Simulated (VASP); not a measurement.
## SiNi2: single point with PBE

Crystal: SiNi2.

```
Ni Si
1.0
     5.08980    0.00000    0.00000
     0.00000    3.72000    0.00000
     0.00000    0.00000    7.03000
Ni Si
8 4
Direct
  0.33233 0.75000 0.93962
  0.66767 0.25000 0.06038
  0.16767 0.25000 0.43962
  0.83233 0.75000 0.56038
  0.46088 0.75000 0.29736
  0.53912 0.25000 0.70264
  0.03912 0.25000 0.79736
  0.96088 0.75000 0.20264
  0.78278 0.75000 0.88496
  0.21722 0.25000 0.11504
  0.71722 0.25000 0.38496
  0.28278 0.75000 0.61504
```

```yaml
Program: VASP 6.6.1
Task: single point
Functional: PBE
Potentials_or_basis: VASP PAW PBE potentials, release 64 (Ni, Si)
Cutoff: 520 eV
k_mesh: 5 × 5 × 3
Occupations: fermi-dirac, width 0.05 eV
Spin: collinear spin, ferromagnetic start
Starting_moments: "[1.0, 1.0, 1.0, 1.0, 1.0, 1.0, 1.0, 1.0, 0.0, 0.0, 0.0, 0.0] μB"
```

The pressure is 0.0 GPa. The largest force is 0.010 eV/Å. The band gap on the k mesh is zero (filled and empty bands overlap) and the net moment is 0.00 μB per cell. The valence electrons inside the program's atomic spheres are Ni 9.54, 9.42 (each value once); Si 1.62.

Forces in eV/Å, atoms in the order of the input:
```
Ni  -0.003  0.000 -0.002
Ni   0.003  0.000  0.002
Ni   0.003  0.000 -0.002
Ni  -0.003  0.000  0.002
Ni  -0.005  0.000 -0.008
Ni   0.005  0.000  0.008
Ni   0.005  0.000 -0.008
Ni  -0.005  0.000  0.008
Si  -0.006  0.000  0.006
Si   0.006  0.000 -0.006
Si   0.006  0.000  0.006
Si  -0.006  0.000 -0.006
```

Stress tensor (GPa, compression positive):
```
-1.45  0.00  0.00
 0.00  0.36  0.00
 0.00  0.00  0.95
```

Levels at points of the mesh, in eV from the Fermi level:
Spin up:
```
           k point  band 46  band 47  band 48  band 49  band 50  band 51
(0.00, 0.00, 0.00)    -0.93    -0.62    -0.29     0.60     0.80     2.09
```
Spin down:
```
           k point  band 45  band 46  band 47  band 48  band 49  band 50  band 51  band 52
(0.00, 0.00, 0.00)    -0.96    -0.93    -0.62    -0.29     0.60     0.80     2.09     2.30
```

It took 7.2 min on 1 thread of Intel(R) Xeon(R) Processor (Emerald Rapids) (shared host), peak memory 0.41 GiB.

Caveat: the moments typed at the start vanished in this run.
